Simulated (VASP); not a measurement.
Wanted: the native input for a VASP 6.6.1 run.

```
Task                   : single point
Functional             : PBE
Potentials or basis    : VASP PAW PBE potentials, release 64 (Hf_pv, Si, O)
Cutoff                 : 520 eV
k mesh                 : 1 × 1 × 1, shifted
Occupations            : fermi-dirac, width 0.01 eV
Spin                   : no spin polarisation
Dipole correction      : no
Further INCAR settings : ALGO = Normal; EDIFF = 1e-06; NBANDS = 91
```

The structure of Hf4Si3O16 (a cell with a defect) lies in POSCAR:

```
Hf4Si3O16
1.0
    6.6453439200      0.0000000000      0.0000000000
    0.0000000000      6.6453439200      0.0000000000
    0.0000000000      0.0000000000      6.0143162900
Hf Si O
4 3 16
Direct
    0.0055508038     -0.0252691211      0.0053660297
    0.5648631651      0.4854623085      0.5375560320
   -0.0233461205      0.4927031677      0.2340064826
    0.5068035666     -0.0115930794      0.7635190400
    0.4950974757      0.4938879070      1.0055892820
    0.5114221387     -0.0137476707      0.2666742025
    0.0058197138     -0.0133762829      0.5126140448
    0.0047111181      0.8080516320      0.3274304019
    0.4917652178      0.3070375325      0.8329337465
    0.2743776728      0.4736690889      0.3706228427
    0.6879130794     -0.0080739237      0.0773968274
    0.3230215059     -0.0108423282      0.0890518513
    0.8583472983      0.4826153527      0.5626827451
   -0.0180466205      0.1833382914      0.3482465669
    0.5095345013      0.6733874204      0.8253782742
    0.2897935793      0.5632009487      0.1471281119
    0.8231260964     -0.0133312890      0.6948056601
   -0.0486545172      0.6734340696      0.9388703101
    0.5191922407      0.1665940865      0.4553149299
    0.0146320493      0.2814077078      0.9851986019
    0.5226042537      0.8000881616      0.4457324608
    0.1930226660     -0.0203808865      0.6900623113
    0.6595843726      0.4734409592      0.1979372122
```

These files were run (other wordings do the same):

INCAR

```
SYSTEM = Hf4Si3O16
ALGO = Normal
EDIFF = 1E-6
ENCUT = 520
GGA = PE
GGA_COMPAT = .FALSE.
ISIF = 2
ISMEAR = -1
LASPH = .TRUE.
LCHARG = .FALSE.
LREAL = .FALSE.
LWAVE = .FALSE.
NBANDS = 91
NELM = 120
PREC = Accurate
SIGMA = 0.01
```

KPOINTS

```
Automatic mesh
0
Gamma
  1 1 1
  0.25 0.25 0.25
```

Potentials or basis: VASP PAW PBE potentials, release 64 (Hf_pv, Si, O).

Launch:

```sh
$ cat potpaw_PBE.64/Hf_pv/POTCAR potpaw_PBE.64/Si/POTCAR potpaw_PBE.64/O/POTCAR > POTCAR
$ mpirun -np 1 vasp_std > vasp.out
```

Results of the run:

The pressure is 2.7 GPa and the largest force is 0.495 eV/Å. The band gap on the k mesh is 0.07 eV.

Caveat: spin-orbit coupling is left out, which moves the levels of the heavy elements.

Run time: 6.5 min on 1 thread of Intel Xeon 8481C (shared host), peak memory 0.37 GiB.
